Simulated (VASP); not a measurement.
Wanted: the native input for a VASP 6.6.1 run.

```yaml
Task: single point
Functional: PBE
Potentials_or_basis: VASP PAW PBE potentials, release 64 (Nd, Hf_pv)
Cutoff: 600 eV
k_mesh: 6 × 6 × 3
Occupations: gaussian, width 0.2 eV
Spin: no spin polarisation
Dipole_correction: no
Further_INCAR_settings: ALGO = Normal; EDIFF = 1e-06; NBANDS = 30
```

The structure of NdHf3 lies in POSCAR:

```
NdHf3
1.0
    5.0965225896     -0.0000000036      0.0000000000
   -2.5482612917      4.4137180354      0.0000000000
    0.0000000000      0.0000000000      5.6312990462
Nd Hf
1 3
Direct
    0.0000000000      0.0000000000      0.0000000000
    0.3514121277      0.0000000000      0.5000000000
    0.0000000000      0.3514121277      0.5000000000
    0.6485878723      0.6485878723      0.5000000000
```

The cell was generated, and may not be a known phase.

The input as run:

INCAR

```
PREC = Accurate
ENCUT = 600
EDIFF = 1E-6
ISMEAR = 0
SIGMA = 0.2
LREAL = False
LASPH = True
NELM = 200
ALGO = Normal
ISIF = 2
LWAVE = False
LCHARG = False
GGA = PE
NBANDS = 30
GGA_COMPAT = False
LMAXMIX = 6
```

KPOINTS

```
regular mesh
0
Gamma
  6 6 3
```

Potentials or basis: VASP PAW PBE potentials, release 64 (Nd, Hf_pv).

Run with:

```sh
$ cat potpaw_PBE.64/Nd/POTCAR potpaw_PBE.64/Hf_pv/POTCAR > POTCAR
$ mpirun -np 1 vasp_std > vasp.out
```

Results of the run:

| Item | Value |
| --- | --- |
| Pressure | -1.0 GPa |
| Largest force | 0.171 eV/Å |
| Band gap on the k mesh | zero (bands 22 and 23 overlap by 0.07 eV) |

Caveat: the k points lie up to 0.37 Å⁻¹ apart; the highest band is partly filled, so the run has too few bands; spin-orbit coupling is left out, which moves the levels of the heavy elements; semilocal functionals describe open f shells poorly, which spoils levels, moments and volumes.

Wall time 5.8 min on 1 thread of Intel Xeon 8481C (shared host), peak memory 0.32 GiB.
